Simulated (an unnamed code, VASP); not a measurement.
## Two plane-wave programs on Al3Se

INCAR

```
PREC = Accurate
ENCUT = 500
EDIFF = 1E-6
ISMEAR = 0
SIGMA = 0.1
LREAL = False
LASPH = True
NELM = 120
ALGO = Normal
ISIF = 2
LWAVE = False
LCHARG = True
GGA = PS
LELF = True
LVHAR = True
NBANDS = 16
GGA_COMPAT = False
```

Contents of KPOINTS:

```
regular mesh
0
Gamma
  10 10 10
```

Contents of POSCAR:

```
Al3Se
1.0
    4.3255194695      0.0000000000      0.0000000000
    0.0000000000      4.3255194695      0.0000000000
    0.0000000000      0.0000000000      4.3255194695
Al Se
3 1
Direct
    0.0000000000      0.5000000000      0.5000000000
    0.5000000000      0.0000000000      0.5000000000
    0.5000000000      0.5000000000      0.0000000000
    0.0000000000      0.0000000000      0.0000000000
```

Input for the unnamed code:

```yaml
crystal:
  lattice:
    - [4.3255194695, 0.0, 0.0]
    - [0.0, 4.3255194695, 0.0]
    - [0.0, 0.0, 4.3255194695]
  atoms:
    - { symbol: Al, position: [0.0, 0.5, 0.5] }
    - { symbol: Al, position: [0.5, 0.0, 0.5] }
    - { symbol: Al, position: [0.5, 0.5, 0.0] }
    - { symbol: Se, position: [0.0, 0.0, 0.0] }
basis:
  ecutwfc: 420
kpoints:
  mp_grid: { grid: [10, 10, 10] }
hamiltonian:
  xc: pbesol
scf:
  occupations: { method: gaussian, width: 0.1 }
output:
  forces: true
  stress: true
  eigenvalues: true
  populations: true
```

Alike in both runs: task single point; functional PBEsol; k mesh 10 × 10 × 10; occupations gaussian, width 0.1 eV; no spin polarisation.

```csv
,VASP,unnamed code
version,VASP 6.6.1,unnamed code
potentials or method,"VASP PAW PBE potentials, release 64 (Al, Se)","scalar-relativistic, plane waves, PAW"
plane-wave cutoff (eV),500,420
valence electrons in the cell,15,25
```

```tsv
	VASP	unnamed code	unnamed code less VASP
gap on the k mesh at the Fermi level (eV)	none	none	-
pressure (GPa)	-4.4	-4.4	-0.03
```

VASP's potentials were made for PBE, not for PBEsol. A gap of «none» marks a metal or a gap that the smearing closes. VASP's potentials hold 15 valence electrons a cell and the unnamed code's 25, so a difference there can come from the potentials and not from the codes.
